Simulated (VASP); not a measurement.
The system is AgI.

```
I Ag
1.0
     4.59000    0.00000    0.00000
    -2.29500    3.97506    0.00000
     0.00000    0.00000    7.52000
I Ag
2 2
Direct
  0.33333 0.66667 0.50000
  0.66667 0.33333 0.00000
  0.33333 0.66667 0.13000
  0.66667 0.33333 0.63000
```

Base run:

| Property | Result |
| --- | --- |
| Program | VASP 6.6.1 |
| Functional | PBE |
| Potentials or basis | VASP PAW PBE potentials, release 64 (I, Ag) |
| Cutoff | 500 eV |
| k mesh | 7 × 7 × 4 |
| Occupations | fermi-dirac, width 0.05 eV |
| Spin | no spin polarisation |

Its results: band gap on the k mesh 1.38 eV; pressure 1.8 GPa; largest force 0.081 eV/Å.

Task: After a change of settings the same cell gave: band gap on the k mesh 1.12 eV; pressure -2.4 GPa; largest force 0.077 eV/Å. Which change was it?
A. functional from PBE to PBEsol; hubbard terms from none to Ag d U = 4.0 eV
B. functional from PBE to PBEsol
C. functional from PBE to LDA; potentials or basis from VASP PAW PBE potentials, release 64 (I, Ag) to VASP PAW LDA potentials, release 64 (I, Ag)

Result: C.

Caveats: spin-orbit coupling is left out, which moves the levels of the heavy elements.

Wall times with 4 atoms in the input: PBE single point, 36 s; PBEsol+U single point (3 runs), 36 to 46 s each; PBEsol single point, 80 s; LDA single point, 1.9 min. They ran on one MPI rank of Intel Xeon 6975P-C (Granite Rapids) or Intel Xeon 8259CL. This isn't a like-for-like benchmark. The hosts were shared, so the times are rough.
